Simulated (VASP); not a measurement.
# MoS2 (v_n3.pb) in VASP: single point with PBEsol+D3(BJ)

Aim: the single point of MoS2 (v_n3.pb) with PBEsol+D3(BJ).

Everything below comes from runs of VASP 6.6.1. Logs are shortened: lines on timing, memory, paths and dates and some standing lists are left out, and cuts for length are marked.

**1. The cell of the first run**

The cell holds a slab with vacuum, 3 atoms: a = 3.117 Å, b = 3.117 Å, c = 25.028 Å, α = 90.00°, β = 90.00°, γ = 120.00°.

**2. Single point, PBEsol+D3(BJ)**

Input file INCAR:

```
ALGO     = Normal         # electronic algorithm
DIPOL    = 0.5 0.5 0.649
EDIFF    = 1E-6           # SCF threshold, eV
ENCUT    = 400            # plane-wave cutoff, eV
GGA      = PS             # functional
GGA_COMPAT= F            
IDIPOL   = 3            
ISIF     = 2              # what is computed and relaxed
ISMEAR   = 0              # smearing method
IVDW     = 12             # dispersion correction
LASPH    = T              # aspherical terms in the spheres
LCHARG   = F              # write CHGCAR
LDIPOL   = T            
LREAL    = F              # projectors in reciprocal space
LWAVE    = F              # write WAVECAR
NBANDS   = 20             # bands
NELM     = 120            # most SCF steps
NELMDL   = -8           
PREC     = Accurate       # precision mode
SIGMA    = 0.04           # smearing width, eV
```

Input file KPOINTS:

```
k-points
0
Gamma
  12 12 1
```

Input file POSCAR:

```
MoS2
1.0
    3.1167675956      0.0000000000      0.0000000000
   -1.5583837978      2.6991999155      0.0000000000
    0.0000000000      0.0000000000     25.0275625863
S Mo
2 1
Direct
    0.3333333333      0.6666666667      0.5854691729
    0.3333333333      0.6666666667      0.7117825498
    1.0000000000      0.0000000000      0.6493964663
```

Potentials or basis: VASP PAW PBE potentials, release 64 (S, Mo_sv).

Run with:

```console
$ cat potpaw_PBE.64/S/POTCAR potpaw_PBE.64/Mo_sv/POTCAR > POTCAR
$ mpirun -np 1 vasp_std > vasp.out
```

OUTCAR:

```text
EDIFF = 1E-6
   ENCUT = 400
   GGA = PS
   ISIF = 2
   ISMEAR = 0
   IVDW = 12
   LASPH = T
   LREAL = F
   NELM = 120
   NELMDL = -8
   PREC = Accurate
 IVDW          = 12

 ion  position               nearest neighbor table
   1  0.333  0.667  0.585-   3 2.41   3 2.41   3 2.41
   2  0.333  0.667  0.712-   3 2.38   3 2.38   3 2.38
   3  0.000  0.000  0.649-   2 2.38   2 2.38   2 2.38   1 2.41   1 2.41   1 2.41

  LATTYP: Found a hexagonal cell.
 ALAT       =     3.1167675956
 C/A-ratio  =     8.0299739453

  Lattice vectors:

 A1 = (   3.1167675956,   0.0000000000,   0.0000000000)
 A2 = (  -1.5583837978,   2.6991999155,   0.0000000000)
 A3 = (   0.0000000000,   0.0000000000,  25.0275625863)

Analysis of symmetry for initial positions (statically):
=====================================================================
 Subroutine PRICEL returns:
 Original cell was already a primitive cell.

 Routine SETGRP: Setting up the symmetry group for a
 hexagonal supercell.

 Subroutine GETGRP returns: Found  6 space group operations
 (whereof  6 operations were pure point group operations)
 out of a pool of 24 trial point group operations.

The static configuration has the point symmetry C_3v.

Analysis of symmetry for dynamics (positions and initial velocities):
=====================================================================
 Subroutine PRICEL returns:
 Original cell was already a primitive cell.

 Routine SETGRP: Setting up the symmetry group for a
 hexagonal supercell.

 Subroutine GETGRP returns: Found  6 space group operations
 (whereof  6 operations were pure point group operations)
 out of a pool of 24 trial point group operations.

The dynamic configuration has the point symmetry C_3v.

 Subroutine INISYM returns: Found  6 space group operations
 (whereof  6 operations are pure point group operations),
 and found     1 'primitive' translations

----------------------------------------------------------------------------------------

                                     Primitive cell

  volume of cell :     210.5513

  direct lattice vectors                    reciprocal lattice vectors
     3.116767596  0.000000000  0.000000000     0.320845225  0.185240077  0.000000000
    -1.558383798  2.699199915  0.000000000     0.000000000  0.370480154  0.000000000
     0.000000000  0.000000000 25.027562586     0.000000000  0.000000000  0.039955948

  length of vectors
     3.116767596  3.116767596 25.027562586     0.370480154  0.370480154  0.039955948

  position of ions in fractional coordinates (direct lattice)
     0.333333333  0.666666667  0.585469173
     0.333333333  0.666666667  0.711782550
     0.000000000  0.000000000  0.649396466

  ion indices of the primitive-cell ions
   primitive index   ion index
                 1           1
                 2           2
                 3           3

----------------------------------------------------------------------------------------

 KPOINTS: k-points

Automatic generation of k-mesh.
 Grid dimensions read from file:
 generate k-points for:   12   12    1

 Generating k-lattice:

  Cartesian coordinates                     Fractional coordinates (reciprocal lattice)
     0.026737102  0.015436673  0.000000000     0.083333333  0.000000000  0.000000000
     0.000000000  0.030873346  0.000000000     0.000000000  0.083333333  0.000000000
     0.000000000  0.000000000  0.039955948     0.000000000  0.000000000  1.000000000

  Length of vectors
     0.030873346  0.030873346  0.039955948

  Shift w.r.t. Gamma in fractional coordinates (k-lattice)
     0.000000000  0.000000000  0.000000000

 Subroutine IBZKPT returns following result:
 ===========================================

 Found     19 irreducible k-points:

 Following reciprocal coordinates:
            Coordinates               Weight
  0.000000  0.000000  0.000000      1.000000
  0.083333  0.000000  0.000000      6.000000
  0.166667  0.000000  0.000000      6.000000
  0.250000 -0.000000  0.000000      6.000000
  0.333333 -0.000000  0.000000      6.000000
  0.416667 -0.000000  0.000000      6.000000
[... 11 lines left out ...]
  0.333333  0.250000  0.000000     12.000000
  0.333333  0.333333  0.000000      2.000000
   k-points           NKPTS =     19   k-points in BZ     NKDIM =     19   number of bands    NBANDS=     20
   number of dos      NEDOS =    301   number of ions     NIONS =      3
   total plane-waves  NPLWV =  67200
   dimension x,y,z NGX =    20 NGY =   20 NGZ =  168
   dimension x,y,z NGXF=    40 NGYF=   40 NGZF=  336
   ions per type =               2   1
   NGX,Y,Z   is equivalent  to a cutoff of  10.67, 10.67, 11.16 a.u.
   NGXF,Y,Z  is equivalent  to a cutoff of  21.34, 21.34, 22.32 a.u.
 SYSTEM =  unknown system
   PREC   = accura    normal or accurate (medium, high low for compatibility)
   ISTART =      0    job   : 0-new  1-cont  2-samecut
   ICHARG =      2    charge: 1-file 2-atom 10-const
   ISPIN  =      1    spin polarized calculation?
   LNONCOLLINEAR =      F non collinear calculations
   LSORBIT =      F    spin-orbit coupling
   LASPH  =      T    aspherical Exc in radial PAW
   ENCUT  =  400.0 eV  29.40 Ry    5.42 a.u.   5.08  5.08 40.81*2*pi/ulx,y,z
   NELM   =    120;   NELMIN=  2; NELMDL= -8     # of ELM steps
   EDIFF  = 0.1E-05   stopping-criterion for ELM
   LREAL  =      F    real-space projection
   EDIFFG = 0.1E-04   stopping-criterion for IOM
   NSW    =      0    number of steps for IOM
   IBRION =     -1    ionic relax: 0-MD 1-quasi-New 2-CG
   NFREE  =      0    steps in history (QN), initial steepest desc. (CG)
   ISIF   =      2    stress and relaxation
   ISYM   =      2    0-nonsym 1-usesym 2-fastsym
   POTIM  = 0.5000    time-step for ionic-motion
   TEBEG  =    0.0;   TEEND  =   0.0 temperature during run
   PSTRESS=    0.0 pullay stress
   NELECT =      26.0000    total number of electrons
   NUPDOWN=      -1.0000    fix difference up-down
   EMIN   =  10.00;   EMAX   =-10.00  energy-range for DOS
   EFERMI =   0.00;   METHOD = LEGACY
   ISMEAR =     0;   SIGMA  =   0.04  broadening in eV -4-tet -1-fermi 0-gaus
   EFERMI_NEDOS =   21; number of points for ismear=-14 and -15
   IALGO  =     38    algorithm
   IMIX   =      4    mixing-type and parameters
     AMIX     =   0.40;   BMIX     =  1.00
     AMIX_MAG =   1.60;   BMIX_MAG =  1.00
  volume/ion in A,a.u.               =      70.18       473.62
  Fermi-wavevector in a.u.,A,eV,Ry     =   0.815230  1.540561  9.042422  0.664599
  Thomas-Fermi vector in A             =   1.925280
   LORBIT       =      0    0 simple, 1 ext, 2 COOP (PROOUT), +10 PAW based schemes
   GGA     = PS    functional components
   LHFCALC =     F    Hartree Fock is set to
   AEXX    =    0.0000 exact exchange contribution
   IVDW    =    12    specifies the selected vdW correction
   LEPSILON=     F    determine dielectric tensor
   LRPA    =     F    only Hartree local field effects (RPA)
 non-spin polarized calculation
 Gauss-broadening in eV      SIGMA  =   0.04
  energy-cutoff  :      400.00
  volume of cell :      210.55
 maximum number of plane-waves:      3863
   NGX = 11   NGY = 11   NGZ = 81

 dipolmoment           0.000000      0.000000     -0.001096 electrons x Angstroem

 number of electron      26.0000002 magnetization

 dipolmoment           0.000000      0.000000      0.001323 electrons x Angstroem

 Free energy of the ion-electron system (eV)
  ---------------------------------------------------
  ext. energy  EPLUGINS =         0.00000000
  ---------------------------------------------------
  free energy    TOTEN  =       -23.40788507 eV

  energy without entropy =      -23.40788507  energy(sigma->0) =      -23.40788507

 E-fermi :  -2.3595     XC(G=0):  -3.1485

 val. band max:       -2.6649377202   @ k =   0.3333   0.3333   0.0000
 cond. band min:      -0.8110428453   @ k =   0.1667   0.1667   0.0000
 fundamental gap:      1.8538948749
 Fermi energy:        -2.3594541959

 k-point     1 :       0.0000    0.0000    0.0000
  band No.  band energies     occupation
      1     -63.3657      2.00000
      2     -37.5930      2.00000
      3     -37.2942      2.00000
      4     -37.2942      2.00000
      5     -16.9344      2.00000
      6     -15.6329      2.00000
[... 12 lines left out ...]
     19       2.9282      0.00000
     20       3.3672      0.00000

 k-point     2 :       0.0833    0.0000    0.0000
  band No.  band energies     occupation
      1     -63.3624      2.00000
      2     -37.5868      2.00000
      3     -37.3260      2.00000
      4     -37.3013      2.00000
      5     -16.8217      2.00000
      6     -15.5839      2.00000
[... 12 lines left out ...]
     19       3.0714      0.00000
     20       3.5279      0.00000

 k-point     3 :       0.1667    0.0000    0.0000
  band No.  band energies     occupation
      1     -63.3533      2.00000
      2     -37.5695      2.00000
      3     -37.4125      2.00000
      4     -37.3209      2.00000
      5     -16.5004      2.00000
      6     -15.4443      2.00000
[... 12 lines left out ...]
     19       3.4879      0.00000
     20       3.9581      0.00000

 k-point     4 :       0.2500   -0.0000    0.0000
  band No.  band energies     occupation
      1     -63.3408      2.00000
      2     -37.5461      2.00000
      3     -37.5288      2.00000
      4     -37.3476      2.00000
      5     -16.0214      2.00000
      6     -15.2377      2.00000
[... 314 lines left out ...]
 k-point    18 :       0.3333    0.2500    0.0000
  band No.  band energies     occupation
      1     -63.3113      2.00000
      2     -37.6763      2.00000
      3     -37.5358      2.00000
      4     -37.4899      2.00000
      5     -14.6441      2.00000
      6     -14.5634      2.00000
[... 12 lines left out ...]
     19       5.6162      0.00000
     20       6.6967      0.00000

 k-point    19 :       0.3333    0.3333    0.0000
  band No.  band energies     occupation
      1     -63.3096      2.00000
      2     -37.6406      2.00000
      3     -37.5909      2.00000
      4     -37.4867      2.00000
      5     -14.5799      2.00000
      6     -14.4853      2.00000
[... 12 lines left out ...]
     19       4.8824      0.00000
     20       6.9889      0.00000

------------------------ aborting loop because EDIFF is reached ----------------------------------------

 vacuum level on the upper side and lower side of the slab       (xc-potential included)         0.006        -0.022

 Edisp (eV)   -0.74823

 E8    (eV) :    -0.4906

  FORCE on cell =-STRESS in cart. coord.  units (eV):
  Direction    XX          YY          ZZ          XY          YZ          ZX
  --------------------------------------------------------------------------------------
  -------------------------------------------------------------------------------------
  Total      -0.42582    -0.42582    -1.10680     0.00000     0.00000     0.00000
  in kB      -3.24028    -3.24028    -8.42214     0.00000     0.00000     0.00000
  external pressure =       -4.97 kB  Pullay stress =        0.00 kB

 VOLUME and BASIS-vectors are now :
 -----------------------------------------------------------------------------
  energy-cutoff  :      400.00
  volume of cell :      210.55
      direct lattice vectors                 reciprocal lattice vectors
     3.116767596  0.000000000  0.000000000     0.320845225  0.185240077  0.000000000
    -1.558383798  2.699199915  0.000000000     0.000000000  0.370480154  0.000000000
     0.000000000  0.000000000 25.027562586     0.000000000  0.000000000  0.039955948

 POSITION                                       TOTAL-FORCE (eV/Angst)
 -----------------------------------------------------------------------------------
     -0.00000      1.79947     14.65287         0.000000      0.000000      0.607784
     -0.00000      1.79947     17.81418        -0.000000      0.000000     -0.012338
      0.00000      0.00000     16.25281         0.000000      0.000000     -0.595445
 -----------------------------------------------------------------------------------
    total drift:                               -0.000000      0.000000      0.000173

  FREE ENERGIE OF THE ION-ELECTRON SYSTEM (eV)
  ---------------------------------------------------
  free  energy   TOTEN  =       -24.1561172594 eV

  energy  without entropy=      -24.1561172594  energy(sigma->0) =      -24.15611726

 vacuum level on the upper side and lower side of the slab         3.219         3.191
```

It took 99 s on 1 thread of Intel Xeon 6975P-C, shared host; peak memory 0.27 GiB.

What came out:

```
Free energy                : -24.1561 eV
Largest force              : 0.608 eV/Å
Band gap on the k mesh     : 1.85 eV, indirect (least direct gap 1.93 eV)
Dispersion energy per atom : -0.249 eV
```

Forces in eV/Å, atoms in the order of the input:
```
S    0.000  0.000  0.608
S    0.000  0.000 -0.012
Mo   0.000  0.000 -0.595
```

Caveat: the PAW data sets were made with another functional, which shifts forces and pressure a little.
